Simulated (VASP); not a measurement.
# CaB15N15 (a cell with a defect) in VASP: electric field gradients with PBE

Aim: the electric field gradients of CaB15N15 (a cell with a defect) with PBE.

Everything below comes from runs of VASP 6.6.1. Logs are shortened: lines on timing, memory, paths and dates and some standing lists are left out, and cuts for length are marked.

## (1) The cell of the first run

The cell holds a defect, 31 atoms: a = 6.277 Å, b = 6.277 Å, c = 6.277 Å, α = 109.47°, β = 109.47°, γ = 109.47°.

## (2) Electric field gradients, PBE, collinear spin

Contents of INCAR:

```
ALGO = Normal
EDIFF = 1E-8
ENCUT = 520
GGA = PE
ISIF = 2
ISMEAR = -1
ISPIN = 2
LASPH = True
LCHARG = False
LEFG = True
LORBIT = 11
LREAL = Auto
LWAVE = False
MAGMOM = 0.02 0 0.01 0.2 0 0.01 0 0 0 0 0 0.01 0.01 0 0 0.08 0.01 0.01 0.01 0 0 0.01 0.01 0 0 0.01 0 0 0.01 0.01 0
NBANDS = 90
NELECT = 131.0
NELM = 150
NUPDOWN = 1.0
PREC = Accurate
SIGMA = 0.01
```

Contents of KPOINTS:

```
Automatic mesh
0
Gamma
  2 2 2
  0.5 0.5 0.5
```

Contents of POSCAR:

```
CaB15N15
1.0
   -3.6241103844      3.6241103844     -3.6241103844
    3.6241103844      3.6241103844      3.6241103844
    3.6241103844     -3.6241103844     -3.6241103844
B Ca N
15 1 15
Direct
   -0.0304999421     -0.0069120929     -0.0163245672
    0.0085459925      0.2560651451      0.7610197758
    0.0065976567      0.5067113510      0.5031066529
   -0.0077140737      0.7135615081      0.2428878074
    0.2511777344      0.0074090313      0.7672137783
    0.2525571522      0.5066842962      0.2568862830
    0.2494003206      0.7512213178      0.0026381130
    0.5169401773      0.0074902455      0.5016603522
    0.5105946103      0.2559009740      0.2588807671
    0.4999294664      0.5011229065      0.0068664659
    0.4916624461      0.7472936747      0.7420210333
    0.7332979758     -0.0071669741      0.2199381053
    0.7468832165      0.2509691493     -0.0027817812
    0.7565563268      0.5012578596      0.7504157414
    0.7522191912      0.7511714009      0.4998054861
    0.1771885075      0.1484715426      0.4274147634
   -0.0074793816      0.2521366070      0.0007284505
    0.0104159600      0.5069736868      0.7571398811
   -0.0007452829      0.7521984159      0.5049556368
    0.2436482321     -0.0009833427      0.0140483791
    0.2559305410      0.2567628564      0.8012979128
    0.2491830472      0.5294309009      0.4995820744
    0.2544327485      0.7523181599      0.2497101918
    0.5020503157      0.0057633981      0.7524593170
    0.5511203425      0.2568765584      0.5064184443
    0.5066889441      0.5069112762      0.2607604108
    0.4929408405      0.7473151323     -0.0065157195
    0.7635939333     -0.0010482118      0.4940072477
    0.7505406232      0.2519098360      0.2428922895
    0.7454879312      0.4949141080     -0.0040597618
    0.7430694402      0.7473993488      0.7433285814
```

Potentials or basis: VASP PAW PBE potentials, release 64 (B, Ca_sv, N).

Launch:

```console
cat potpaw_PBE.64/B/POTCAR potpaw_PBE.64/Ca_sv/POTCAR potpaw_PBE.64/N/POTCAR > POTCAR
mpirun -np 1 vasp_std > vasp.out
```

OUTCAR:

```text
EDIFF = 1E-8
   ENCUT = 520
   GGA = PE
   ISIF = 2
   ISMEAR = -1
   ISPIN = 2
   LASPH = True
   LORBIT = 11
   LREAL = Auto
   NELECT = 131.0
   NELM = 150
   NUPDOWN = 1.0
   PREC = Accurate

 ion  position               nearest neighbor table
   1  0.970  0.993  0.984-  31 1.49  17 1.55  20 1.65  16 2.31
   2  0.009  0.256  0.761-  21 1.49  17 1.55  18 1.58  28 1.61  16 2.64
   3  0.007  0.507  0.503-  22 1.49  19 1.55  18 1.59  29 1.61
   4  0.992  0.714  0.243-  30 1.50  19 1.56  23 1.56  16 2.24
   5  0.251  0.007  0.767-  21 1.50  20 1.58  19 1.61  24 1.61  16 2.53
   6  0.253  0.507  0.257-  22 1.49  23 1.55  26 1.59  17 1.61
   7  0.249  0.751  0.003-  18 1.53  23 1.54  20 1.55  27 1.56
   8  0.517  0.007  0.502-  25 1.50  28 1.58  24 1.61  23 1.61  16 2.53
   9  0.511  0.256  0.259-  25 1.49  29 1.55  26 1.58  20 1.61  16 2.64
  10  0.500  0.501  0.007-  21 1.47  26 1.57  30 1.58  27 1.59
  11  0.492  0.747  0.742-  22 1.48  31 1.58  27 1.58  24 1.58
  12  0.733  0.993  0.220-  27 1.49  29 1.55  28 1.65  16 2.31
  13  0.747  0.251  0.997-  17 1.53  29 1.53  30 1.54  24 1.54
  14  0.757  0.501  0.750-  25 1.47  18 1.57  30 1.58  31 1.59
  15  0.752  0.751  0.500-  26 1.53  19 1.54  28 1.55  31 1.56
  16  0.177  0.148  0.427-  25 2.04  21 2.04  22 2.13   4 2.24   1 2.31  12 2.31   8 2.53   5 2.53
                             9 2.64   2 2.64
  17  0.993  0.252  0.001-  13 1.53   1 1.55   2 1.55   6 1.61
  18  0.010  0.507  0.757-   7 1.53  14 1.57   2 1.58   3 1.59
  19  0.999  0.752  0.505-  15 1.54   3 1.55   4 1.56   5 1.61
  20  0.244  0.999  0.014-   7 1.55   5 1.58   9 1.61   1 1.65
  21  0.256  0.257  0.801-  10 1.47   2 1.49   5 1.50  16 2.04
  22  0.249  0.529  0.500-  11 1.48   3 1.49   6 1.49  16 2.13
  23  0.254  0.752  0.250-   7 1.54   6 1.55   4 1.56   8 1.61
  24  0.502  0.006  0.752-  13 1.54  11 1.58   5 1.61   8 1.61
  25  0.551  0.257  0.506-  14 1.47   9 1.49   8 1.50  16 2.04
  26  0.507  0.507  0.261-  15 1.53  10 1.57   9 1.58   6 1.59
  27  0.493  0.747  0.993-  12 1.49   7 1.56  11 1.58  10 1.59
  28  0.764  0.999  0.494-  15 1.55   8 1.58   2 1.61  12 1.65
  29  0.751  0.252  0.243-  13 1.53  12 1.55   9 1.55   3 1.61
  30  0.745  0.495  0.996-   4 1.50  13 1.54  10 1.58  14 1.58
  31  0.743  0.747  0.743-   1 1.49  15 1.56  11 1.58  14 1.59

  LATTYP: Found a body centered cubic cell.
 ALAT       =     7.2482207688

  Lattice vectors:

 A1 = (  -3.6241103844,   3.6241103844,  -3.6241103844)
 A2 = (   3.6241103844,   3.6241103844,   3.6241103844)
[... 899 lines left out ...]
 POSITION                                       TOTAL-FORCE (eV/Angst)
 -----------------------------------------------------------------------------------
      3.65043      3.54769     -3.47946         0.037607     -0.066135      0.063784
      3.65506     -1.79904     -1.86098         0.073692     -0.005299      0.024774
      3.63578      0.03697     -0.01085         0.017751     -0.072222     -0.013014
     -0.12988      5.30193     -1.89038        -0.076414     -0.066877      0.029082
      1.89702     -1.84332     -3.66391        -0.001562     -0.058980     -0.145623
      1.85197      1.82059     -0.01000        -0.062341      0.032036     -0.022647
[... 23 lines left out ...]
      2.70129      0.88596     -4.51750         0.039243      0.044043     -0.079115
      2.70960      2.70772     -2.67821        -0.003847      0.041716     -0.020319
 -----------------------------------------------------------------------------------
    total drift:                                0.001193     -0.000809     -0.001159

  FREE ENERGIE OF THE ION-ELECTRON SYSTEM (eV)
  ---------------------------------------------------
  free  energy   TOTEN  =      -244.5842760146 eV

  energy  without entropy=     -244.5842760146  energy(sigma->0) =     -244.58427601

 Electric field gradients (V/A^2)
---------------------------------------------------------------------
 ion       V_xx      V_yy      V_zz      V_xy      V_xz      V_yz
---------------------------------------------------------------------
   1      -3.306    -1.056     4.363    -4.355     6.523    -1.822
   2       0.874     1.765    -2.640     4.679    -3.807     1.746
   3      -0.202    -1.724     1.925     4.663    -4.584     2.863
   4      -0.198    -0.153     0.351    -8.907    -2.289    -2.334
   5      -3.617     1.100     2.517    -3.047    -3.458    -4.786
   6      -1.725    -0.184     1.909     4.634     2.894    -4.563
[... 23 lines left out ...]
  30      -1.693    -1.693     3.386    -6.350    -0.112    -0.046
  31       0.561     0.861    -1.423    -1.536     5.238     5.065
---------------------------------------------------------------------

 Electric field gradients after diagonalization (V/A^2)
 (convention: |V_zz| > |V_xx| > |V_yy|)
----------------------------------------------------------------------
 ion       V_xx      V_yy      V_zz     asymmetry (V_yy - V_xx)/ V_zz
----------------------------------------------------------------------
   1      -8.326    -1.163     9.490       0.755
   2       6.243     0.832    -7.075       0.765
   3       5.669     2.662    -8.331       0.361
   4       8.731     1.373   -10.104       0.728
   5       6.695     1.217    -7.913       0.692
   6       5.636     2.675    -8.311       0.356
[... 23 lines left out ...]
  30       4.658     3.385    -8.044       0.158
  31       6.168     2.251    -8.419       0.465
----------------------------------------------------------------------

           NMR quadrupolar parameters

 Cq : quadrupolar parameter    Cq=e*Q*V_zz/h
 eta: asymmetry parameters     (V_yy - V_xx)/ V_zz
 Q  : nuclear electric quadrupole moment in mb (millibarn)
----------------------------------------------------------------------
 ion       Cq(MHz)       eta       Q (mb)
----------------------------------------------------------------------
   1       0.023       0.755       1.000
   2      -0.017       0.765       1.000
   3      -0.020       0.361       1.000
   4      -0.024       0.728       1.000
   5      -0.019       0.692       1.000
   6      -0.020       0.356       1.000
[... 23 lines left out ...]
  30      -0.019       0.158       1.000
  31      -0.020       0.465       1.000
----------------------------------------------------------------------

 total charge

# of ion       s       p       d       tot
------------------------------------------
    1        0.684   1.316   0.000   1.999
    2        0.688   1.400   0.000   2.088
    3        0.685   1.384   0.000   2.069
    4        0.689   1.402   0.000   2.092
    5        0.677   1.357   0.000   2.035
    6        0.685   1.384   0.000   2.068
[... 23 lines left out ...]
   30        1.218   2.786   0.000   4.004
   31        1.218   2.782   0.000   4.000
--------------------------------------------------
tot         30.735  68.536   0.753 100.024

 magnetization (x)

# of ion       s       p       d       tot
------------------------------------------
    1        0.005   0.021   0.000   0.026
    2        0.001   0.006   0.000   0.007
    3        0.003   0.007   0.000   0.011
    4        0.047   0.296   0.000   0.343
    5        0.000   0.003   0.000   0.003
    6        0.003   0.007   0.000   0.011
[... 23 lines left out ...]
   30        0.000   0.007   0.000   0.007
   31       -0.000   0.000   0.000   0.000
--------------------------------------------------
tot          0.092   0.463   0.104   0.658
```

Wall time 6.5 min (1 thread of Intel Xeon 8481C, shared host); peak memory 0.45 GiB.

Results:

| Property | Result |
| --- | --- |
| Free energy | -244.5843 eV |
| Largest force | 0.187 eV/Å |
| Net moment | 1.00 μB per cell |
| Site moments | B +0.03, +0.01, +0.34, +0.00, +0.02 (each value once); Ca +0.12; N +0.01, +0.00, -0.00 (each value once) μB |
| Largest electric field gradient by atom | B +9.5, -7.1, -8.3, -10.1, -7.9, -3.2, -7.5, -8.0, +9.4, -2.2 (each value once); Ca -115.2; N -11.0, -12.3, -13.7, +17.2, -71.2, -61.8, -13.8, -8.5, -8.0, -8.4 (each value once) V/Å² |
| Valence electrons inside the program's atomic spheres | B 2.00, 2.09, 2.07, 2.04, 2.13, 2.08, 2.16 (each value once); Ca 8.83; N 3.99, 3.98, 3.93, 4.11, 4.08, 3.96, 4.00 (each value once) |

Forces on the atoms (eV/Å):
```
B    0.038 -0.066  0.064
B    0.074 -0.005  0.025
B    0.018 -0.072 -0.013
B   -0.076 -0.067  0.029
B   -0.002 -0.059 -0.146
B   -0.062  0.032 -0.023
B   -0.026  0.018  0.020
B   -0.059 -0.012 -0.135
B   -0.004  0.100  0.017
B    0.036  0.037 -0.017
B    0.024  0.016 -0.059
B   -0.068  0.052  0.068
B   -0.042 -0.055  0.016
B    0.037  0.033 -0.017
B    0.022 -0.031  0.028
Ca  -0.087 -0.090  0.138
N   -0.018  0.024 -0.034
N   -0.019 -0.016  0.006
N    0.046  0.132  0.035
N   -0.092  0.046  0.003
N   -0.044  0.109  0.074
N   -0.093 -0.088 -0.097
N    0.124  0.049  0.028
N    0.012  0.017  0.025
N    0.106 -0.053  0.079
N   -0.021 -0.023  0.005
N    0.042 -0.005 -0.008
N    0.044 -0.087 -0.006
N    0.056 -0.021 -0.007
N    0.039  0.044 -0.079
N   -0.004  0.042 -0.020
```

Electric field gradients, principal values (V/Å²):
| atom | least | middle | greatest (by size) |
| --- | --- | --- | --- |
| 1 B | -1.163 | -8.326 | 9.490 |
| 2 B | 0.832 | 6.243 | -7.075 |
| 3 B | 2.662 | 5.669 | -8.331 |
| 4 B | 1.373 | 8.731 | -10.104 |
| 5 B | 1.217 | 6.695 | -7.913 |
| 6 B | 2.675 | 5.636 | -8.311 |
| 7 B | 1.085 | 2.152 | -3.237 |
| 8 B | 1.167 | 6.731 | -7.898 |
| 9 B | 0.892 | 6.183 | -7.075 |
| 10 B | 1.749 | 5.794 | -7.543 |
| 11 B | 3.106 | 4.850 | -7.956 |
| 12 B | -1.061 | -8.321 | 9.382 |
| 13 B | 0.500 | 1.750 | -2.250 |
| 14 B | 1.751 | 5.799 | -7.550 |
| 15 B | 1.081 | 2.140 | -3.221 |
| 16 Ca | 42.495 | 72.732 | -115.226 |
| 17 N | 2.138 | 8.890 | -11.028 |
| 18 N | 5.611 | 6.661 | -12.272 |
| 19 N | 1.357 | 12.333 | -13.691 |
| 20 N | -0.332 | -16.901 | 17.233 |
| 21 N | 31.354 | 39.821 | -71.175 |
| 22 N | 27.549 | 34.241 | -61.789 |
| 23 N | 1.401 | 12.354 | -13.755 |
| 24 N | -4.561 | -12.640 | 17.201 |
| 25 N | 31.423 | 39.801 | -71.224 |
| 26 N | 5.518 | 6.775 | -12.293 |
| 27 N | 2.329 | 6.133 | -8.461 |
| 28 N | -0.337 | -16.875 | 17.213 |
| 29 N | 2.207 | 8.827 | -11.034 |
| 30 N | 3.385 | 4.658 | -8.044 |
| 31 N | 2.251 | 6.168 | -8.419 |

Caveat: the k points lie up to 0.61 Å⁻¹ apart; the cell carries a net charge on a neutralising background, which shifts energy and pressure; without QUAD_EFG the Cq values of the log hold for a quadrupole moment of 1 mb, not for the nuclei; the total moment is fixed, so each spin has its own Fermi level and the state may be an excited one.
